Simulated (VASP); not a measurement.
Input of a VASP 6.6.1 run:

Contents of INCAR:

```
SYSTEM = TaS2
ALGO = Normal ; DIPOL = 0.5 0.5 0.376
EDIFF = 1E-6 ; ENCUT = 400
GGA = PS ; GGA_COMPAT = .False.
IDIPOL = 3 ; ISIF = 2
ISMEAR = 0 ; LASPH = .True.
LCHARG = .False. ; LDIPOL = .True.
LREAL = .False. ; LWAVE = .False.
NBANDS = 18 ; NELM = 120
NELMDL = -8 ; PREC = Accurate
SIGMA = 0.04
```

File KPOINTS:

```
k-points
0
Gamma
  12 12 1
  0 0 0
```

Contents of POSCAR:

```
TaS2
1.0
    3.2376258951      0.0000000000      0.0000000000
   -1.6188129476      2.8038662731      0.0000000000
    0.0000000000      0.0000000000     24.5200000000
S Ta
2 1
Direct
    0.6666666667      0.3333333333      0.3118412616
    0.6666666667      0.3333333333      0.4403434460
    0.3333333333      0.6666666667      0.3762068851
```

Potentials or basis: VASP PAW PBE potentials, release 64 (S, Ta_pv).

Launch:

```sh
$ cat potpaw_PBE.64/S/POTCAR potpaw_PBE.64/Ta_pv/POTCAR > POTCAR
$ mpirun -np 1 vasp_std > vasp.out
```

Question: Predict the largest force.

Answer: 0.084 eV/Å.

Forces on the atoms (eV/Å):
```
S    0.000  0.000 -0.012
S    0.000  0.000  0.084
Ta   0.000  0.000 -0.072
```

Caveat: the PAW data sets were made with another functional, which shifts forces and pressure a little.

Time and hardware: the PBEsol single point behind this (3 atoms in its input) took 2.2 min of wall time on one MPI rank of AMD EPYC 7R13. The host was shared with other jobs, which can slow a run.
